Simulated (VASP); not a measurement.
Crystal: Ni.

```
Ni
1.0
     0.00000    2.45346    2.45346
     2.45346    0.00000    2.45346
     2.45346    2.45346    0.00000
Ni
2
Direct
  0.12500 0.12500 0.12500
  0.87500 0.87500 0.87500
```

This isn't the form of Ni at room conditions, which is fcc.

* Program: VASP 6.6.1
* Task: relaxation of cell and atoms
* Functional: PBE
* Potentials or basis: VASP PAW PBE potentials, release 64 (Ni)
* Cutoff: 600 eV
* k mesh: 11 × 11 × 11
* Occupations: fermi-dirac, width 0.05 eV
* Spin: collinear spin, ferromagnetic start
* Starting moments: [0.8, 0.8] μB

At the start: pressure 13.5 GPa; volume 14.77 Å³/atom.

**Question.** Where does the relaxation end?

**Answer.** Over 3 steps the energy falls by 68.2 meV/atom and the volume is 16.57 Å³/atom (+12.2 %); space group Fd-3m (No. 227, to 0.1 Å) before and after; moment 1.60 μB per cell.

The path:
```tsv
step	energy change (eV)	largest force (eV/Å)	pressure (GPa)	volume (Å³)
1	0.0000	0.0000	13.52	29.54
2	-0.1055	0.0000	-4.55	35.19
3	-0.1363	0.0000	0.05	33.14
```

Final structure:
```
Ni
1.0
     0.00000    2.54943    2.54943
     2.54943    0.00000    2.54943
     2.54943    2.54943    0.00000
Ni
2
Direct
  0.12500 0.12500 0.12500
  0.87500 0.87500 0.87500
```

A run of the PBE cell relaxation behind this (2 atoms in its input) took 82 s on one MPI rank of Intel Xeon 6975P-C (Granite Rapids). Command: `mpirun -np 1 vasp_std > vasp.out`. The host was shared with other jobs, which can slow a run.
